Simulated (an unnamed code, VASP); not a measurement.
One calculation of PtSe2, two programs

INCAR

```
ALGO = Normal
DIPOL = 0.5 0.5 0.299
EDIFF = 1E-7
ENCUT = 520
GGA = PE
IDIPOL = 3
ISIF = 2
ISMEAR = -1
LASPH = T
LCHARG = T
LDIPOL = T
LELF = T
LREAL = F
LVACPOTAV = T
LVHAR = T
LWAVE = F
NBANDS = 18
NELM = 100
PREC = Accurate
SIGMA = 0.02
```

File KPOINTS:

```
k-points
0
Gamma
  12 12 1
```

Contents of POSCAR:

```
PtSe2
1.0
    3.6657583790      0.0000000000      0.0000000000
   -1.8328791895      3.1746398804      0.0000000000
    0.0000000000      0.0000000000     30.0620632936
Pt Se
1 2
Direct
    0.0000000000      0.0000000000      0.2993806484
    0.3333333333      0.6666666667      0.3438908956
    0.6666666667      0.3333333333      0.2548704011
```

Input for the unnamed code:

```yaml
crystal:
  lattice:
    - [3.665758379, 0.0, 0.0]
    - [-1.8328791895, 3.1746398804, 0.0]
    - [0.0, 0.0, 30.0620632936]
  atoms:
    - { symbol: Pt, position: [0.0, 0.0, 0.2993806484] }
    - { symbol: Se, position: [0.3333333333, 0.6666666667, 0.3438908956] }
    - { symbol: Se, position: [0.6666666667, 0.3333333333, 0.2548704011] }
  periodic: [true, true, false]
kpoints:
  mp_grid: { grid: [12, 12, 1] }
  band_path:
    path:
      - [0.0, 0.0, 0.0]
      - [0.5, 0.0, 0.0]
      - [0.3333333333, 0.3333333333, 0.0]
      - [0.2, 0.0, 0.0]
      - [-0.072917, 0.0, 0.0]
      - [0.0, 0.229167, 0.0]
    npoints: 1
hamiltonian:
  xc: pbe
scf:
  occupations: { method: fermi_dirac, width: 0.02 }
  n_extra_bands: 4
output:
  forces: true
  stress: true
  eigenvalues: true
```

Change from the starting cell: hydrostatic strain -1.0%.

Alike in both runs: task single point; functional PBE; k mesh 12 × 12 × 1; occupations fermi-dirac, width 0.02 eV; no spin polarisation.

|  | VASP | unnamed code |
| --- | --- | --- |
| version | VASP 6.6.1 | unnamed code |
| potentials or method | VASP PAW PBE potentials, release 64 (Pt, Se) | plane waves, PAW |
| plane-wave cutoff (eV) | 520 | 420 |
| valence electrons in the cell | 22 | 50 |

```csv
,VASP,unnamed code,unnamed code less VASP
gap on the k mesh at the Fermi level (eV),1.34,1.35,+0.010
rms of the force components (eV/Å),0.093,0.093,+0.0002
```

Atom by atom the forces differ by 0.000 eV/Å (rms over components). VASP's potentials hold 22 valence electrons a cell and the unnamed code's 50, so a difference there can come from the potentials and not from the codes.

Spin-orbit coupling is off throughout.

Cost of the runs:

|  | unnamed code | VASP |
| --- | --- | --- |
| wall time | 4.8 s | not given |
| run on | 4 threads | 1 core |
| processor | Arm Neoverse V2 | Intel Xeon Platinum 8259CL (Skylake/Cascade Lake) |
| launch command | `dft run input.yaml --threads 4 --pin off --max-ram 5529MiB --backend cpu --events-out ev --progress --plain --runs-dir out` | `mpirun -np 1 vasp_std > vasp.out` |

Each time is that of a single run on a host shared with other jobs, which can slow it. A time includes anything else that the run computed. The unnamed code was a development build. These times show the scale of the cost.
